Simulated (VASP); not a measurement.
AlNi3, 4 atoms in the cell. The structure is cubic, space group Pm-3m (No. 221). Conventional cell: a = 3.520 Å, b = 3.520 Å, c = 3.520 Å, α = 90.00°, β = 90.00°, γ = 90.00°. Within 3.3 Å of Ni (site symmetry 4/mmm) lie 8 Ni at 2.49 Å and 4 Al at 2.49 Å. Al (site symmetry m-3m) has 12 Ni at 2.49 Å within 3.3 Å. 

* Program: VASP 6.6.1
* Task: single point
* Functional: RPBE
* Dispersion: D4
* Potentials or basis: VASP PAW PBE potentials, release 64 (Ni, Al)
* Cutoff: 520 eV
* k mesh: 8 × 8 × 8
* Occupations: fermi-dirac, width 0.05 eV
* Spin: collinear spin, ferromagnetic start
* Starting moments: [1.0, 1.0, 1.0, 0.0] μB
* Dipole correction: no
* Further INCAR settings: ALGO = Normal; EDIFF = 1e-07; NBANDS = 28

Potentials or basis: VASP PAW PBE potentials, release 64 (Ni, Al).

The run is started by

```console
$ cat potpaw_PBE.64/Ni/POTCAR potpaw_PBE.64/Al/POTCAR > POTCAR
$ mpirun -np 1 vasp_std > vasp.out
```

Hardware: 1 thread of Intel(R) Xeon(R) 6975P-C (Granite Rapids) (shared host).

**Question.** Estimate the wall time of this run.

**Answer.** Wall time 52 s on 1 thread of Intel(R) Xeon(R) 6975P-C (Granite Rapids), with other jobs on the host, peak memory 0.2 GiB. Counts: scf iterations 17, k points 35.
